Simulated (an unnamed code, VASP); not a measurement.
# Two plane-wave programs on Al3SiPd2

```xyz
6
Lattice="4.0774 0.0000 0.0000 -2.0387 3.5311 0.0000 0.0000 0.0000 6.0731" Properties=species:S:1:pos:R:3 pbc="T T T"
Al    2.0387    0.0000    0.0000
Al   -1.0194    1.7656    0.0000
Al    1.0194    1.7656    0.0000
Si    0.0000    0.0000    0.0000
Pd    0.0000    0.0000    1.9350
Pd    0.0000    0.0000    4.1381
```

Alike in both runs: task relaxation of cell and atoms; functional PBE; k mesh 6 × 6 × 4; occupations gaussian, width 0.1 eV; no spin polarisation.

|  | VASP | unnamed code |
| --- | --- | --- |
| version | VASP 6.6.1 | unnamed code |
| potentials or method | VASP PAW PBE potentials, release 64 (Al, Si, Pd), cutoff 600 eV | scalar-relativistic, plane waves, PAW |
| valence electrons in the cell | 33 | 49 |

```tsv
	VASP	unnamed code	unnamed code less VASP
gap on the k mesh at the Fermi level, each at its own relaxed structure (eV)	none	none	-
relaxed volume (Å³/atom)	27.97	28.07	+0.098
relaxed cell length with the largest relative difference (Å)	5.254	5.264	+0.0103
```

A gap of «none» marks a metal or a gap that the smearing closes. VASP's potentials hold 33 valence electrons a cell and the unnamed code's 49, so a difference there can come from the potentials and not from the codes.

Noted on VASP's run: the volume moved by over 15 %.

How long it took:

- unnamed code: 69 s of wall time on 1 thread of an Intel Xeon Platinum 8259CL (Skylake/Cascade Lake), started by `dft run input.yaml --threads 1 --pin off --max-ram 2560MiB --backend cpu --events-out ev --progress --plain --runs-dir out`.

Each time is that of a single run on a host shared with other jobs, which can slow it. The unnamed code's time covers its whole relaxation, of 14 steps. The unnamed code was a development build.
